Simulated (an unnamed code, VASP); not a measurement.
**Si4Cl in VASP and in the unnamed code**

```
Si Cl
1.0
     3.83334    0.00000    0.00000
    -1.91667    3.31977    0.00000
     0.00000    0.00000   21.00838
Si Cl
4 1
Direct
  0.33333 0.66667 0.19040
  0.00000 0.00000 0.22765
  0.00000 0.00000 0.34522
  0.66667 0.33333 0.37644
  0.66667 0.33333 0.49544
```

Alike in both runs: task single point; functional PBE; dispersion D3(BJ); k mesh 9 × 9 × 1; occupations gaussian, width 0.05 eV; collinear spin.

|  | VASP | unnamed code |
| --- | --- | --- |
| version | VASP 6.6.1 | unnamed code |
| potentials or method | VASP PAW PBE potentials, release 64 (Si, Cl) | scalar-relativistic, plane waves, PAW |
| plane-wave cutoff (eV) | 400 | 420 |
| valence electrons in the cell | 23 | 23 |

|  | VASP | unnamed code | unnamed code less VASP |
| --- | --- | --- | --- |
| gap on the k mesh at the Fermi level (eV) | 0.13 | 0.12 | -0.011 |
| least direct gap on the mesh (eV) | 0.13 | 0.12 | -0.011 |
| rms of the force components (eV/Å) | 1.116 | 1.113 | -0.0032 |
| net moment per atom (μB) | 0.20 | 0.20 | 0.000 |

Atom by atom the forces differ by 0.004 eV/Å (rms over components).

How long it took:

- unnamed code: 42 s of wall time on 1 thread of an Arm Neoverse N1, started by `dft run input.yaml --threads 1 --pin off --max-ram 3072MiB --backend cpu --events-out ev --progress --plain --runs-dir out`.

Each time is that of a single run on a shared host, so it is rough. A run may also have computed things that aren't shown. The unnamed code was a development build.
